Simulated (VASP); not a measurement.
## TePb2S: single point with LDA

TePb2S:

```
Te Pb S
1.0
     4.47449    0.00000    0.00000
     0.00000    4.47449    0.00000
     0.00000    0.00000    6.22383
Te Pb S
1 2 1
Direct
  0.50000 0.50000 0.00000
  0.00000 0.00000 0.00000
  0.50000 0.50000 0.50000
  0.00000 0.00000 0.50000
```

```json
{
 "Program": "VASP 6.6.1",
 "Task": "single point",
 "Functional": "LDA",
 "Potentials or basis": "VASP PAW LDA potentials, release 64 (Te, Pb_d, S)",
 "Cutoff": "500 eV",
 "k mesh": "4 × 4 × 4",
 "Occupations": "fermi-dirac, width 0.05 eV",
 "Spin": "no spin polarisation",
 "Dipole correction": "no",
 "Further INCAR settings": "ALGO = Normal; EDIFF = 1e-06; NBANDS = 28"
}
```

The pressure is -3.3 GPa and the band gap on the k mesh is 0.04 eV.

Stress tensor (GPa, compression positive):
```
-3.94  0.00  0.00
 0.00 -3.94  0.00
 0.00  0.00 -2.05
```

Levels at points of the mesh, in eV from the valence-band top:
| k point | band 17 | band 18 | band 19 | band 20 | band 21 | band 22 | band 23 | band 24 |
| --- | --- | --- | --- | --- | --- | --- | --- | --- |
| (0.00, 0.00, 0.00) | -2.95 | -1.70 | -1.56 | -1.56 | 3.44 | 4.02 | 4.02 | 4.20 |
| (0.50, 0.00, 0.00) | -1.48 | -1.26 | -0.99 | -0.68 | 1.37 | 1.50 | 1.57 | 2.30 |
| (0.50, 0.50, 0.00) | -3.21 | -2.80 | -2.77 | -2.77 | 3.57 | 3.57 | 4.40 | 4.40 |
| (0.00, 0.00, 0.50) | -2.19 | -2.19 | -1.50 | -1.29 | 2.14 | 2.58 | 3.89 | 3.89 |
| (0.50, 0.00, 0.50) | -1.17 | -1.05 | -0.06 | 0.00 | 0.04 | 0.81 | 1.20 | 1.31 |
| (0.50, 0.50, 0.50) | -3.49 | -3.49 | -0.88 | -0.22 | 1.69 | 1.87 | 3.77 | 3.77 |

Run time: 73 s on 1 thread of Intel(R) Xeon(R) Processor (Emerald Rapids), with other jobs on the host, peak memory 0.22 GiB.

Caveat: the cell stands under tension; spin-orbit coupling is left out, which moves the levels of the heavy elements. A k mesh can miss the band edges.
